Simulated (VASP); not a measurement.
Set up this calculation in VASP 6.6.1, as the native input.

```
Task                               : single point
Functional                         : PBE0
Potentials or basis                : VASP PAW PBE potentials, release 64 (Zn, S)
Cutoff                             : 520 eV
k mesh                             : 6 × 6 × 6
Occupations                        : gaussian, width 0.01 eV
Spin                               : no spin polarisation
Dipole correction                  : no
Grid for exact exchange (PRECFOCK) : Normal
Further INCAR settings             : ALGO = Normal; EDIFF = 1e-06; NBANDS = 16
Share of exact exchange            : 0.25
```

ZnS:

```
Zn S
1.0
     0.00000    2.69409    2.69409
     2.69409    0.00000    2.69409
     2.69409    2.69409    0.00000
Zn S
1 1
Direct
  0.00000 0.00000 0.00000
  0.25000 0.25000 0.25000
```

One way to write it, as run:

POSCAR

```
ZnS
1.0
    0.0000000000      2.6940858329      2.6940858329
    2.6940858329      0.0000000000      2.6940858329
    2.6940858329      2.6940858329      0.0000000000
Zn S
1 1
Direct
    0.0000000000      0.0000000000      0.0000000000
    0.2500000000      0.2500000000      0.2500000000
```

INCAR.step1

```
SYSTEM = ZnS
  PREC = Accurate
  ENCUT = 520
  EDIFF = 1E-5
  ISMEAR = 0
  SIGMA = 0.01
  LREAL = .FALSE.
  LASPH = .TRUE.
  NELM = 100
  ALGO = Normal
  ISIF = 2
  LWAVE = .TRUE.
  NBANDS = 16
  GGA = PE
```

INCAR.step2

```
SYSTEM = ZnS
  PREC = Accurate
  ENCUT = 520
  EDIFF = 1E-6
  ISMEAR = 0
  SIGMA = 0.01
  LREAL = .FALSE.
  LASPH = .TRUE.
  NELM = 100
  ALGO = Normal
  ISIF = 2
  LWAVE = .FALSE.
  LCHARG = .TRUE.
  GGA = PE
  LHFCALC = .TRUE.
  AEXX = 0.25
  PRECFOCK = Normal
  LELF = .TRUE.
  LVHAR = .TRUE.
  NBANDS = 16
  ISTART = 1
```

KPOINTS

```
Automatic mesh
0
G
  6 6 6
  0 0 0
```

Potentials or basis: VASP PAW PBE potentials, release 64 (Zn, S).

The run is started by

```sh
$ cat potpaw_PBE.64/Zn/POTCAR potpaw_PBE.64/S/POTCAR > POTCAR
$ cp INCAR.step1 INCAR
$ mpirun -np 1 vasp_std > vasp.out
$ cp INCAR.step2 INCAR
$ mpirun -np 1 vasp_std > vasp.out
```

It gave:

```json
{"Pressure": "1.3 GPa", "Band gap on the k mesh": "4.05 eV"}
```

Caveat: the PAW data sets were made with another functional, which shifts forces and pressure a little.

It took 22 min on 1 thread of Intel(R) Xeon(R) 6975P-C (Granite Rapids) (shared host), peak memory 0.17 GiB.
